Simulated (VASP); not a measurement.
Set up this calculation in VASP 6.6.1, as the native input.

* Task: single point
* Functional: HSE06
* Potentials or basis: VASP PAW PBE potentials, release 64 (Cu, F)
* Cutoff: 520 eV
* k mesh: 6 × 6 × 4
* Occupations: fermi-dirac, width 0.02 eV
* Spin: no spin polarisation
* Dipole correction: no
* Grid for exact exchange (PRECFOCK): Normal
* Further INCAR settings: ALGO = Normal; EDIFF = 1e-07; NBANDS = 26
* Share of exact exchange: 0.25
* Screening parameter: 0.2079 1/Å

CuF:

```
Cu F
1.0
     3.60865    0.00000    0.00000
    -1.80433    3.12519    0.00000
     0.00000    0.00000    5.08252
Cu F
2 2
Cartesian
  0.0000 2.0835 1.2706
  1.8043 1.0417 3.8119
  1.8043 1.0417 1.2706
  0.0000 2.0835 3.8119
```

This cell differs from its parent crystal: biaxial xy strain +2.9%.

The input as run:

POSCAR

```
CuF
1.0
    3.6086538685      0.0000000000      0.0000000000
   -1.8043269342      3.1251859236      0.0000000000
    0.0000000000      0.0000000000      5.0825198265
Cu F
2 2
Direct
    0.3333333333      0.6666666667      0.2500000000
    0.6666666667      0.3333333333      0.7500000000
    0.6666666667      0.3333333333      0.2500000000
    0.3333333333      0.6666666667      0.7500000000
```

INCAR.step1

```
SYSTEM = CuF
PREC = Accurate
ENCUT = 520
EDIFF = 1E-5
ISMEAR = -1
SIGMA = 0.02
LREAL = .False.
LASPH = .True.
NELM = 80
ALGO = Normal
ISIF = 2
LWAVE = .True.
LCHARG = .False.
NBANDS = 26
GGA = PE
KPAR = 4
```

INCAR.step2

```
SYSTEM = CuF
PREC = Accurate
ENCUT = 520
EDIFF = 1E-7
ISMEAR = -1
SIGMA = 0.02
LREAL = .False.
LASPH = .True.
NELM = 80
ALGO = Normal
ISIF = 2
LWAVE = .False.
LCHARG = .False.
GGA = PE
LHFCALC = .True.
HFSCREEN = 0.2079
PRECFOCK = Normal
NBANDS = 26
ISTART = 1
KPAR = 4
```

KPOINTS

```
regular mesh
0
Gamma
  6 6 4
  0 0 0
```

Potentials or basis: VASP PAW PBE potentials, release 64 (Cu, F).

The run is started by

```sh
$ cat potpaw_PBE.64/Cu/POTCAR potpaw_PBE.64/F/POTCAR > POTCAR
$ cp INCAR.step1 INCAR
$ mpirun -np 4 vasp_std > vasp.out
$ cp INCAR.step2 INCAR
$ mpirun -np 4 vasp_std > vasp.out
```

Results of the run:

```yaml
Pressure: -0.8 GPa
Band_gap_on_the_k_mesh: 0.61 eV
```

Caveat: the cell differs from its parent crystal (biaxial xy strain +2.9%); the PAW data sets were made with another functional, which shifts forces and pressure a little.

Wall time 71 min on 4 MPI ranks on Intel(R) Xeon(R) Platinum 8259CL CPU @ 2.50GHz (Skylake/Cascade Lake) (shared host), peak memory 0.32 GiB a rank.
